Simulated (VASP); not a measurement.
# MoC6O6 in VASP: single point with PBE+D3(BJ)

Aim: the single point of MoC6O6 with PBE+D3(BJ).

All numbers are computed with VASP 6.6.1; they aren't measurements. Logs are shortened: lines on timing, memory, paths and dates and some standing lists are left out, and cuts for length are marked.

**1. The cell of the first run**

The cell holds a molecule in a box, 13 atoms: a = 17.441 Å, b = 17.433 Å, c = 17.397 Å, α = 90.00°, β = 90.00°, γ = 90.00°.

**2. Single point, PBE+D3(BJ)**

INCAR

```
SYSTEM = MoC6O6
ALGO = Normal ; EDIFF = 1E-6
ENCUT = 1000 ; GGA = PE
GGA_COMPAT = .False. ; ISIF = 2
ISMEAR = 0 ; ISYM = 0
IVDW = 12 ; LASPH = .True.
LCHARG = .False. ; LREAL = .False.
LWAVE = .False. ; NBANDS = 49
NELM = 120 ; NELMDL = -8
PREC = Accurate ; SIGMA = 0.005
```

KPOINTS

```
k-points
0
Gamma
  1 1 1
  0 0 0
```

POSCAR

```
MoC6O6
1.0
   17.4406722897      0.0000000000      0.0000000000
    0.0000000000     17.4326654307      0.0000000000
    0.0000000000      0.0000000000     17.3965302512
Mo C O
1 6 6
Direct
    0.4994986249      0.5000726713      0.4995276207
    0.6173941358      0.5000957772      0.4995673267
    0.3815830434      0.4998744936      0.4997404784
    0.4994796670      0.6180397116      0.4993652151
    0.4996701876      0.3821204012      0.4995809003
    0.4996153808      0.5001760712      0.6177264983
    0.4994477283      0.4999868113      0.3813157920
    0.6833646435      0.5000420305      0.4996796416
    0.3156135096      0.4996970652      0.4999523647
    0.4995464068      0.6840401129      0.4992488153
    0.4998141631      0.3161197104      0.4995805902
    0.4997147027      0.5002186069      0.6838643581
    0.4994534385      0.4999486038      0.3151781829
```

Potentials or basis: VASP PAW PBE potentials, release 64 (Mo_sv, C_h, O_h).

Command:

```bash
$ cat potpaw_PBE.64/Mo_sv/POTCAR potpaw_PBE.64/C_h/POTCAR potpaw_PBE.64/O_h/POTCAR > POTCAR
$ mpirun -np 1 vasp_gam > vasp.out
```

OUTCAR:

```text
SYSTEM = MoC6O6
   EDIFF = 1E-6
   ENCUT = 1000
   GGA = PE
   ISIF = 2
   ISMEAR = 0
   ISYM = 0
   IVDW = 12
   LASPH = .True.
   LREAL = .False.
   NELM = 120
   NELMDL = -8
   PREC = Accurate
 IVDW          = 12

 ion  position               nearest neighbor table
   1  0.499  0.500  0.500-   2 2.06   5 2.06   6 2.06   7 2.06   4 2.06   3 2.06
   2  0.617  0.500  0.500-   8 1.15   1 2.06
   3  0.382  0.500  0.500-   9 1.15   1 2.06
   4  0.499  0.618  0.499-  10 1.15   1 2.06
   5  0.500  0.382  0.500-  11 1.15   1 2.06
   6  0.500  0.500  0.618-  12 1.15   1 2.06
   7  0.499  0.500  0.381-  13 1.15   1 2.06
   8  0.683  0.500  0.500-   2 1.15
   9  0.316  0.500  0.500-   3 1.15
  10  0.500  0.684  0.499-   4 1.15
  11  0.500  0.316  0.500-   5 1.15
  12  0.500  0.500  0.684-   6 1.15
  13  0.499  0.500  0.315-   7 1.15

IMPORTANT INFORMATION: All symmetrisations will be switched off!
NOSYMM: (Re-)initialisation of all symmetry stuff for point group C_1.

----------------------------------------------------------------------------------------

                                     Primitive cell

  volume of cell :    5289.1959

  direct lattice vectors                    reciprocal lattice vectors
    17.440672290  0.000000000  0.000000000     0.057337239  0.000000000  0.000000000
     0.000000000 17.432665431  0.000000000     0.000000000  0.057363574  0.000000000
     0.000000000  0.000000000 17.396530251     0.000000000  0.000000000  0.057482727

  length of vectors
    17.440672290 17.432665431 17.396530251     0.057337239  0.057363574  0.057482727

  position of ions in fractional coordinates (direct lattice)
     0.499498625  0.500072671  0.499527621
     0.617394136  0.500095777  0.499567327
     0.381583043  0.499874494  0.499740478
     0.499479667  0.618039712  0.499365215
     0.499670188  0.382120401  0.499580900
     0.499615381  0.500176071  0.617726498
     0.499447728  0.499986811  0.381315792
     0.683364643  0.500042030  0.499679642
     0.315613510  0.499697065  0.499952365
     0.499546407  0.684040113  0.499248815
     0.499814163  0.316119710  0.499580590
     0.499714703  0.500218607  0.683864358
     0.499453438  0.499948604  0.315178183

  ion indices of the primitive-cell ions
   primitive index   ion index
                 1           1
                 2           2
                 3           3
                 4           4
                 5           5
                 6           6
                 7           7
                 8           8
                 9           9
                10          10
                11          11
                12          12
                13          13

----------------------------------------------------------------------------------------

 KPOINTS: k-points

Automatic generation of k-mesh.
 Grid dimensions read from file:
 generate k-points for:    1    1    1

 Generating k-lattice:

  Cartesian coordinates                     Fractional coordinates (reciprocal lattice)
     0.057337239  0.000000000  0.000000000     1.000000000  0.000000000  0.000000000
     0.000000000  0.057363574  0.000000000     0.000000000  1.000000000  0.000000000
     0.000000000  0.000000000  0.057482727     0.000000000  0.000000000  1.000000000

  Length of vectors
     0.057337239  0.057363574  0.057482727

  Shift w.r.t. Gamma in fractional coordinates (k-lattice)
     0.000000000  0.000000000  0.000000000

 Subroutine IBZKPT returns following result:
 ===========================================

 Found      1 irreducible k-points:

 Following reciprocal coordinates:
            Coordinates               Weight
  0.000000  0.000000  0.000000      1.000000
   k-points           NKPTS =      1   k-points in BZ     NKDIM =      1   number of bands    NBANDS=     49
   number of dos      NEDOS =    301   number of ions     NIONS =     13
   total plane-waves  NPLWV = ******
   dimension x,y,z NGX =   180 NGY =  180 NGZ =  180
   dimension x,y,z NGXF=   360 NGYF=  360 NGZF=  360
   ions per type =               1   6   6
   NGX,Y,Z   is equivalent  to a cutoff of  17.16, 17.17, 17.20 a.u.
   NGXF,Y,Z  is equivalent  to a cutoff of  34.32, 34.33, 34.40 a.u.
 SYSTEM =  MoC6O6
   PREC   = accura    normal or accurate (medium, high low for compatibility)
   ISTART =      0    job   : 0-new  1-cont  2-samecut
   ICHARG =      2    charge: 1-file 2-atom 10-const
   ISPIN  =      1    spin polarized calculation?
   LNONCOLLINEAR =      F non collinear calculations
   LSORBIT =      F    spin-orbit coupling
   LASPH  =      T    aspherical Exc in radial PAW
   ENCUT  = 1000.0 eV  73.50 Ry    8.57 a.u.  44.97 44.95 44.86*2*pi/ulx,y,z
   NELM   =    120;   NELMIN=  2; NELMDL= -8     # of ELM steps
   EDIFF  = 0.1E-05   stopping-criterion for ELM
   LREAL  =      F    real-space projection
   EDIFFG = 0.1E-04   stopping-criterion for IOM
   NSW    =      0    number of steps for IOM
   IBRION =     -1    ionic relax: 0-MD 1-quasi-New 2-CG
   NFREE  =      0    steps in history (QN), initial steepest desc. (CG)
   ISIF   =      2    stress and relaxation
   ISYM   =      0    0-nonsym 1-usesym 2-fastsym
   POTIM  = 0.5000    time-step for ionic-motion
   TEBEG  =    0.0;   TEEND  =   0.0 temperature during run
   PSTRESS=    0.0 pullay stress
   NELECT =      74.0000    total number of electrons
   NUPDOWN=      -1.0000    fix difference up-down
   EMIN   =  10.00;   EMAX   =-10.00  energy-range for DOS
   EFERMI =   0.00;   METHOD = LEGACY
   ISMEAR =     0;   SIGMA  =   0.01  broadening in eV -4-tet -1-fermi 0-gaus
   EFERMI_NEDOS =   21; number of points for ismear=-14 and -15
   IALGO  =     38    algorithm
   IMIX   =      4    mixing-type and parameters
     AMIX     =   0.40;   BMIX     =  1.00
     AMIX_MAG =   1.60;   BMIX_MAG =  1.00
  volume/ion in A,a.u.               =     406.86      2745.64
  Fermi-wavevector in a.u.,A,eV,Ry     =   0.394477  0.745454  2.117236  0.155612
  Thomas-Fermi vector in A             =   1.339260
   LORBIT       =      0    0 simple, 1 ext, 2 COOP (PROOUT), +10 PAW based schemes
   GGA     = PE    functional components
   LHFCALC =     F    Hartree Fock is set to
   AEXX    =    0.0000 exact exchange contribution
   IVDW    =    12    specifies the selected vdW correction
   LEPSILON=     F    determine dielectric tensor
   LRPA    =     F    only Hartree local field effects (RPA)
 non-spin polarized calculation
 Gauss-broadening in eV      SIGMA  =   0.01
  energy-cutoff  :     1000.00
  volume of cell :     5289.20
 maximum number of plane-waves:    189801
 NGX is ok and might be reduce to   180
   NGX = 89   NGY = 89   NGZ = 89

 number of electron      74.0000001 magnetization

 Free energy of the ion-electron system (eV)
  ---------------------------------------------------
  ext. energy  EPLUGINS =         0.00000000
  ---------------------------------------------------
  free energy    TOTEN  =      -106.04764000 eV

  energy without entropy =     -106.04764000  energy(sigma->0) =     -106.04764000

 E-fermi :  -6.1494     XC(G=0):  -0.5206

 val. band max:       -6.2282756541   @ k =   0.0000   0.0000   0.0000
 cond. band min:      -2.6370927866   @ k =   0.0000   0.0000   0.0000
 fundamental gap:      3.5911828675
 Fermi energy:        -6.1494181396

 k-point     1 :       0.0000    0.0000    0.0000
  band No.  band energies     occupation
      1     -65.0814      2.00000
      2     -39.3295      2.00000
      3     -39.3294      2.00000
      4     -39.3293      2.00000
      5     -28.6561      2.00000
      6     -28.6394      2.00000
[... 41 lines left out ...]
     48      -0.2379      0.00000
     49      -0.2378      0.00000

------------------------ aborting loop because EDIFF is reached ----------------------------------------

 Edisp (eV)   -0.53983

 E8    (eV) :    -0.1993

  FORCE on cell =-STRESS in cart. coord.  units (eV):
  Direction    XX          YY          ZZ          XY          YZ          ZX
  --------------------------------------------------------------------------------------
  -------------------------------------------------------------------------------------
  Total       0.04883     0.04921     0.08075    -0.00115     0.00051     0.00017
  in kB       0.01479     0.01491     0.02446    -0.00035     0.00015     0.00005
  external pressure =        0.02 kB  Pullay stress =        0.00 kB

 VOLUME and BASIS-vectors are now :
 -----------------------------------------------------------------------------
  energy-cutoff  :     1000.00
  volume of cell :     5289.20
      direct lattice vectors                 reciprocal lattice vectors
    17.440672290  0.000000000  0.000000000     0.057337239  0.000000000  0.000000000
     0.000000000 17.432665431  0.000000000     0.000000000  0.057363574  0.000000000
     0.000000000  0.000000000 17.396530251     0.000000000  0.000000000  0.057482727

 POSITION                                       TOTAL-FORCE (eV/Angst)
 -----------------------------------------------------------------------------------
      8.71159      8.71760      8.69005         0.000168     -0.000221      0.000179
     10.76777      8.71800      8.69074        -0.048681     -0.000151     -0.000349
      6.65506      8.71414      8.69375         0.049427      0.000592     -0.000432
      8.71126     10.77408      8.68722         0.000108     -0.049287      0.000610
      8.71458      6.66138      8.69097        -0.000592      0.048683     -0.000272
      8.71363      8.71940     10.74630        -0.000099     -0.000335     -0.048891
      8.71070      8.71610      6.63357        -0.000135      0.000237      0.049236
     11.91834      8.71707      8.69269         0.052564      0.000653     -0.000499
      5.50451      8.71105      8.69744        -0.050964      0.000542     -0.000822
      8.71243     11.92464      8.68520        -0.000971      0.051243     -0.000127
      8.71710      5.51081      8.69097        -0.000198     -0.051925      0.000459
      8.71536      8.72014     11.89687        -0.000167      0.000195      0.051789
      8.71080      8.71544      5.48301        -0.000459     -0.000226     -0.050880
 -----------------------------------------------------------------------------------
    total drift:                                0.001429     -0.000105      0.000966

  FREE ENERGIE OF THE ION-ELECTRON SYSTEM (eV)
  ---------------------------------------------------
  free  energy   TOTEN  =      -106.5874658355 eV

  energy  without entropy=     -106.5874658355  energy(sigma->0) =     -106.58746584
```

Wall time 39 min (1 thread of Intel Xeon Platinum 8488C (Sapphire Rapids), shared host); peak memory 7.8 GiB.

Results:

```
Free energy                     : -106.5875 eV
Largest force                   : 0.053 eV/Å
Gap between the frontier levels : 3.59 eV
Dispersion energy per atom      : -0.042 eV
```

Forces on the atoms (eV/Å):
```
Mo   0.000  0.000  0.000
C   -0.049  0.000  0.000
C    0.049  0.001  0.000
C    0.000 -0.049  0.001
C   -0.001  0.049  0.000
C    0.000  0.000 -0.049
C    0.000  0.000  0.049
O    0.053  0.001  0.000
O   -0.051  0.001 -0.001
O   -0.001  0.051  0.000
O    0.000 -0.052  0.000
O    0.000  0.000  0.052
O    0.000  0.000 -0.051
```

Levels at points of the mesh, in eV from the valence-band top:
```csv
k point,band 34,band 35,band 36,band 37,band 38,band 39,band 40,band 41
"(0.00, 0.00, 0.00)",-3.62,0.00,0.00,0.00,3.59,3.59,3.59,4.12
```
